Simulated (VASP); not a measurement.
LaN, 4 atoms in the cell. The typed cell holds 4 atoms: a = 4.136 Å, b = 4.136 Å, c = 5.923 Å, α = 90.00°, β = 90.00°, γ = 120.00°. 

```yaml
Program: VASP 6.6.1
Task: single point
Functional: LDA
Potentials_or_basis: VASP PAW LDA potentials, release 64 (La, N)
Cutoff: 520 eV
k_mesh: 6 × 6 × 4
Occupations: gaussian, width 0.01 eV
Spin: no spin polarisation
Dipole_correction: no
Further_INCAR_settings: ALGO = Normal; EDIFF = 1e-06; NBANDS = 24
```

Potentials or basis: VASP PAW LDA potentials, release 64 (La, N).

Launch:

```sh
$ cat potpaw_LDA.64/La/POTCAR potpaw_LDA.64/N/POTCAR > POTCAR
$ mpirun -np 1 vasp_std > vasp.out
```

Hardware: 1 thread of Intel(R) Xeon(R) 6975P-C (Granite Rapids) (shared host).

Q: How long does it take, and how much memory?

A: Wall time 110 s on 1 thread of Intel(R) Xeon(R) 6975P-C (Granite Rapids), with other jobs on the host, peak memory 0.29 GiB. Counts: scf iterations 16, k points 76.
